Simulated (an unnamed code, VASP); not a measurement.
**Two plane-wave programs on GaN**

```
Ga N
1.0
     3.20657    0.00000    0.00000
    -1.60329    2.77697    0.00000
     0.00000    0.00000   17.50000
Ga N
2 2
Direct
  0.33333 0.66667 0.25714
  0.33333 0.83333 0.49143
  0.66667 0.33333 0.25714
  0.66667 0.50000 0.49143
```

Alike in both runs: task single point; functional PBE; dispersion D3(BJ); k mesh 9 × 9 × 1; occupations gaussian, width 0.05 eV; no spin polarisation.

|  | VASP | unnamed code |
| --- | --- | --- |
| version | VASP 6.6.1 | unnamed code |
| potentials or method | VASP PAW PBE potentials, release 64 (Ga_d, N) | scalar-relativistic, plane waves, PAW |
| plane-wave cutoff (eV) | 520 | 420 |
| valence electrons in the cell | 36 | 36 |

```tsv
	VASP	unnamed code	unnamed code less VASP
gap on the k mesh at the Fermi level (eV)	1.76	1.76	0.000
least direct gap on the mesh (eV)	2.16	2.15	-0.012
rms of the force components (eV/Å)	0.024	0.024	+0.0001
```

How long it took:

- unnamed code: 17 s of wall time on 1 thread of an Arm Neoverse V1, started by `dft run input.yaml --threads 1 --pin off --max-ram 3072MiB --backend cpu --events-out ev --progress --plain --runs-dir out`.

Each time is that of a single run on a host shared with other jobs, which can slow it. A time includes anything else that the run computed. The unnamed code was a development build. These times show the scale of the cost.
